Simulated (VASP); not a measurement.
# ZnS (P6_3mc) in VASP: single point with r2SCAN

Aim: the single point of ZnS with r2SCAN.

Program: VASP 6.6.1. These are calculated values, not measurements. Logs are shortened: lines on timing, memory, paths and dates and some standing lists are left out, and cuts for length are marked.

**1. The cell of the first run**

It takes space group P6_3mc (No. 186, hexagonal). Conventional cell: a = 3.807 Å, b = 3.807 Å, c = 6.246 Å, α = 90.00°, β = 90.00°, γ = 120.00°. Zn (site symmetry 3m) has 4 S at 2.33 to 2.34 Å within 3.1 Å. S (site symmetry 3m) has 4 Zn at 2.33 to 2.34 Å within 3.1 Å.

**2. Single point, r2SCAN, non-collinear spin, zero start, spin-orbit coupling**

File POSCAR:

```
ZnS
1.0
    3.8074180658      0.0000000000      0.0000000000
   -1.9037090329      3.2973207678      0.0000000000
    0.0000000000      0.0000000000      6.2459874042
Zn S
2 2
Direct
    0.3333333333      0.6666666667      0.0003473313
    0.6666666667      0.3333333333      0.5003473313
    0.3333333333      0.6666666667      0.3746526687
    0.6666666667      0.3333333333      0.8746526687
```

File INCAR.step1:

```
SYSTEM = ZnS
  ALGO = Normal
  EDIFF = 1E-4
  ENCUT = 520
  GGA = PE
  GGA_COMPAT = .FALSE.
  ISMEAR = 0
  LASPH = .TRUE.
  LCHARG = .FALSE.
  LNONCOLLINEAR = .TRUE.
  LREAL = .FALSE.
  LSORBIT = .TRUE.
  LWAVE = .TRUE.
  MAGMOM = 0 0 0 0 0 0 0 0 0 0 0 0
  NBANDS = 50
  NELM = 150
  PREC = Accurate
  SIGMA = 0.01
```

File INCAR.step2:

```
SYSTEM = ZnS
  ALGO = Normal
  EDIFF = 1E-6
  ENCUT = 520
  GGA_COMPAT = .FALSE.
  ISIF = 2
  ISMEAR = 0
  ISTART = 1
  LASPH = .TRUE.
  LCHARG = .FALSE.
  LMIXTAU = .TRUE.
  LNONCOLLINEAR = .TRUE.
  LORBIT = 11
  LORBMOM = .TRUE.
  LREAL = .FALSE.
  LSORBIT = .TRUE.
  LWAVE = .FALSE.
  MAGMOM = 0 0 0 0 0 0 0 0 0 0 0 0
  METAGGA = R2SCAN
  NBANDS = 50
  NELM = 150
  PREC = Accurate
  SIGMA = 0.01
```

File KPOINTS:

```
k-points
0
G
  6 6 4
  0 0 0
```

Potentials or basis: VASP PAW PBE potentials, release 64 (Zn, S).

On the command line:

```sh
$ cat potpaw_PBE.64/Zn/POTCAR potpaw_PBE.64/S/POTCAR > POTCAR
$ cp INCAR.step1 INCAR
$ mpirun -np 1 vasp_ncl > vasp.out
$ cp INCAR.step2 INCAR
$ mpirun -np 1 vasp_ncl > vasp.out
```

OUTCAR:

```text
SYSTEM = ZnS
   EDIFF = 1E-6
   ENCUT = 520
   ISIF = 2
   ISMEAR = 0
   ISTART = 1
   LASPH = .TRUE.
   LNONCOLLINEAR = .TRUE.
   LORBIT = 11
   LREAL = .FALSE.
   LSORBIT = .TRUE.
   METAGGA = R2SCAN
   NELM = 150
   PREC = Accurate

 ion  position               nearest neighbor table
   1  0.333  0.667  0.000-   4 2.33   4 2.33   4 2.33   3 2.34
   2  0.667  0.333  0.500-   3 2.33   3 2.33   3 2.33   4 2.34
   3  0.333  0.667  0.375-   2 2.33   2 2.33   2 2.33   1 2.34
   4  0.667  0.333  0.875-   1 2.33   1 2.33   1 2.33   2 2.34

  LATTYP: Found a hexagonal cell.
 ALAT       =     3.8074180658
 C/A-ratio  =     1.6404784808

  Lattice vectors:

 A1 = (   3.8074180658,   0.0000000000,   0.0000000000)
 A2 = (  -1.9037090329,   3.2973207678,   0.0000000000)
 A3 = (   0.0000000000,   0.0000000000,   6.2459874042)

Analysis of symmetry for initial positions (statically):
=====================================================================
 Subroutine PRICEL returns:
 Original cell was already a primitive cell.

 Routine SETGRP: Setting up the symmetry group for a
 hexagonal supercell.

 Subroutine GETGRP returns: Found 12 space group operations
 (whereof  6 operations were pure point group operations)
 out of a pool of 24 trial point group operations.

The static configuration has the point symmetry C_3v.
 The point group associated with its full space group is C_6v.

Analysis of symmetry for dynamics (positions and initial velocities):
=====================================================================
 Subroutine PRICEL returns:
 Original cell was already a primitive cell.

 Routine SETGRP: Setting up the symmetry group for a
 hexagonal supercell.

 Subroutine GETGRP returns: Found 12 space group operations
 (whereof  6 operations were pure point group operations)
 out of a pool of 24 trial point group operations.

The dynamic configuration has the point symmetry C_3v.
 The point group associated with its full space group is C_6v.

Analysis of structural, dynamic, and magnetic symmetry:
=====================================================================
 Subroutine PRICEL returns:
 Original cell was already a primitive cell.

 Routine SETGRP: Setting up the symmetry group for a
 hexagonal supercell.

 Subroutine GETGRP returns: Found 12 space group operations
 (whereof  6 operations were pure point group operations)
 out of a pool of 24 trial point group operations.

The overall configuration has the point symmetry C_3v.
 The point group associated with its full space group is C_6v.

 Subroutine INISYM returns: Found 12 space group operations
 (whereof  6 operations are pure point group operations),
 and found     1 'primitive' translations

----------------------------------------------------------------------------------------

                                     Primitive cell

  volume of cell :      78.4139

  direct lattice vectors                    reciprocal lattice vectors
     3.807418066  0.000000000  0.000000000     0.262645179  0.151638265  0.000000000
    -1.903709033  3.297320768  0.000000000     0.000000000  0.303276530  0.000000000
     0.000000000  0.000000000  6.245987404     0.000000000  0.000000000  0.160102788

  length of vectors
     3.807418066  3.807418066  6.245987404     0.303276530  0.303276530  0.160102788

  position of ions in fractional coordinates (direct lattice)
     0.333333333  0.666666667  0.000347331
     0.666666667  0.333333333  0.500347331
     0.333333333  0.666666667  0.374652669
     0.666666667  0.333333333  0.874652669

  ion indices of the primitive-cell ions
   primitive index   ion index
                 1           1
                 2           2
                 3           3
                 4           4

----------------------------------------------------------------------------------------

[... 112 lines left out ...]
  ext. energy  EPLUGINS =         0.00000000
  ---------------------------------------------------
  free energy    TOTEN  =       -37.72941810 eV

  energy without entropy =      -37.72941810  energy(sigma->0) =      -37.72941810

 E-fermi :   2.0202     XC(G=0): -10.3087

 val. band max:        1.9294660024   @ k =   0.0000   0.0000   0.0000
 cond. band min:       4.6947388075   @ k =   0.0000   0.0000   0.0000
 fundamental gap:      2.7652728051
 Fermi energy:         2.0202285192

 k-point     1 :       0.0000    0.0000    0.0000
  band No.  band energies     occupation
      1     -11.8361      1.00000
      2     -11.8361      1.00000
      3     -10.8766      1.00000
      4     -10.8766      1.00000
      5      -4.7208      1.00000
      6      -4.7208      1.00000
[... 1213 lines left out ...]
     47      11.0114      0.00000
     48      11.0125      0.00000

 [... further k-points ...]

 [bands above 48 left out]

------------------------ aborting loop because EDIFF is reached ----------------------------------------

  FORCE on cell =-STRESS in cart. coord.  units (eV):
  Direction    XX          YY          ZZ          XY          YZ          ZX
  --------------------------------------------------------------------------------------
  -------------------------------------------------------------------------------------
  Total       -0.0125939     -0.0125939     -0.0293432      0.0000000      0.0000000      0.0000000
  in kB       -0.2573226     -0.2573226     -0.5995491      0.0000000      0.0000000      0.0000000
  external PRESSURE =      -0.3713981 kB  Pullay stress =       0.0000000 kB

 VOLUME and BASIS-vectors are now :
 -----------------------------------------------------------------------------
  energy-cutoff  :      520.00
  volume of cell :       78.41
      direct lattice vectors                 reciprocal lattice vectors
     3.807418066  0.000000000  0.000000000     0.262645179  0.151638265  0.000000000
    -1.903709033  3.297320768  0.000000000     0.000000000  0.303276530  0.000000000
     0.000000000  0.000000000  6.245987404     0.000000000  0.000000000  0.160102788

 POSITION                                       TOTAL-FORCE (eV/Angst)
 -----------------------------------------------------------------------------------
     -0.00000      2.19821      0.00217        -0.000000      0.000000     -0.003500
      1.90371      1.09911      3.12516         0.000000     -0.000000     -0.003500
     -0.00000      2.19821      2.34008         0.000000      0.000000      0.003500
      1.90371      1.09911      5.46307         0.000000      0.000000      0.003500
 -----------------------------------------------------------------------------------
    total drift:                               -0.000000      0.000000     -0.017307

  FREE ENERGIE OF THE ION-ELECTRON SYSTEM (eV)
  ---------------------------------------------------
  free  energy   TOTEN  =       -37.7294180962 eV

  energy  without entropy=      -37.7294180962  energy(sigma->0) =      -37.72941810

 orbital moment (x)

 # of ion     p       d       tot
 ----------------------------------------
  1         0.000  -0.000  -0.000
  2         0.000   0.000   0.000
  3        -0.000   0.000  -0.000
  4         0.000   0.000   0.000
 ----------------------------------------
           -0.000  -0.000  -0.000

 orbital moment (y)

 # of ion     p       d       tot
 ----------------------------------------
  1        -0.000  -0.000  -0.000
  2         0.000  -0.000  -0.000
  3         0.000   0.000   0.000
  4         0.000   0.000   0.000
 ----------------------------------------
            0.000  -0.000  -0.000

 orbital moment (z)

 # of ion     p       d       tot
 ----------------------------------------
  1        -0.000   0.000   0.000
  2         0.000  -0.000  -0.000
  3         0.000   0.000   0.000
  4         0.000   0.000   0.000
 ----------------------------------------
            0.000  -0.000  -0.000

 Spin-Orbit-Coupling matrix elements

 Ion:    1  E_soc:     -0.0079676
 l=   1
     0.0000000    -0.0003744    -0.0003768
    -0.0003744     0.0000000    -0.0003744
    -0.0003768    -0.0003744     0.0000000
 l=   2
     0.0000000    -0.0001894     0.0000000    -0.0001894    -0.0007663
    -0.0001894     0.0000000    -0.0005735    -0.0001874    -0.0001894
     0.0000000    -0.0005735     0.0000000    -0.0005735     0.0000000
    -0.0001894    -0.0001874    -0.0005735     0.0000000    -0.0001894
    -0.0007663    -0.0001894     0.0000000    -0.0001894     0.0000000
 l=   3
     0.0000000     0.0000000     0.0000000     0.0000000     0.0000000     0.0000000     0.0000000
     0.0000000     0.0000000     0.0000000     0.0000000     0.0000000     0.0000000     0.0000000
     0.0000000     0.0000000     0.0000000     0.0000000     0.0000000     0.0000000     0.0000000
     0.0000000     0.0000000     0.0000000     0.0000000     0.0000000     0.0000000     0.0000000
[... 49 lines left out ...]
 l=   2
     0.0000000     0.0000000     0.0000000     0.0000000     0.0000000
     0.0000000     0.0000000     0.0000000     0.0000000     0.0000000
     0.0000000     0.0000000     0.0000000     0.0000000     0.0000000
     0.0000000     0.0000000     0.0000000     0.0000000     0.0000000
     0.0000000     0.0000000     0.0000000     0.0000000     0.0000000
 l=   3
     0.0000000     0.0000000     0.0000000     0.0000000     0.0000000     0.0000000     0.0000000
     0.0000000     0.0000000     0.0000000     0.0000000     0.0000000     0.0000000     0.0000000
     0.0000000     0.0000000     0.0000000     0.0000000     0.0000000     0.0000000     0.0000000
     0.0000000     0.0000000     0.0000000     0.0000000     0.0000000     0.0000000     0.0000000
     0.0000000     0.0000000     0.0000000     0.0000000     0.0000000     0.0000000     0.0000000
     0.0000000     0.0000000     0.0000000     0.0000000     0.0000000     0.0000000     0.0000000
     0.0000000     0.0000000     0.0000000     0.0000000     0.0000000     0.0000000     0.0000000

 total charge

# of ion       s       p       d       tot
------------------------------------------
    1        0.500   0.479   9.819  10.798
    2        0.500   0.479   9.819  10.798
    3        1.302   2.471   0.000   3.773
    4        1.302   2.471   0.000   3.773
--------------------------------------------------
tot          3.605   5.898  19.638  29.141

 magnetization (x)

# of ion       s       p       d       tot
------------------------------------------
    1       -0.000  -0.000  -0.000  -0.000
    2        0.000   0.000   0.000   0.000
    3        0.000   0.000   0.000   0.000
    4        0.000  -0.000   0.000  -0.000
--------------------------------------------------
tot         -0.000  -0.000  -0.000  -0.000

 magnetization (y)

# of ion       s       p       d       tot
------------------------------------------
    1        0.000   0.000   0.000   0.000
    2        0.000  -0.000   0.000   0.000
    3        0.000   0.000   0.000   0.000
    4        0.000   0.000   0.000   0.000
--------------------------------------------------
tot          0.000   0.000   0.000   0.000

 magnetization (z)

# of ion       s       p       d       tot
------------------------------------------
    1        0.000  -0.000   0.000   0.000
    2       -0.000  -0.000   0.000  -0.000
    3       -0.000  -0.000   0.000  -0.000
    4       -0.000  -0.000   0.000  -0.000
--------------------------------------------------
tot         -0.000  -0.000   0.000  -0.000
```

Wall time 16 min (1 thread of Intel Xeon Platinum 8259CL at 2.50GHz (Skylake/Cascade Lake), shared host); peak memory 0.49 GiB.

What came out:

- Free energy: -37.7294 eV
- Pressure: 0.0 GPa
- Largest force: 0.004 eV/Å
- Net moment: 0.00 μB per cell
- Valence electrons inside the program's atomic spheres: Zn 10.80; S 3.77

Forces on the atoms (eV/Å):
```
Zn   0.000  0.000 -0.004
Zn   0.000  0.000 -0.004
S    0.000  0.000  0.004
S    0.000  0.000  0.004
```

Moments on the atoms (μB; x, y, z):
```
Zn  0.00 0.00 0.00
Zn  0.00 0.00 0.00
S   0.00 0.00 0.00
S   0.00 0.00 0.00
```

Caveat: the PAW data sets were made with another functional, which shifts forces and pressure a little.
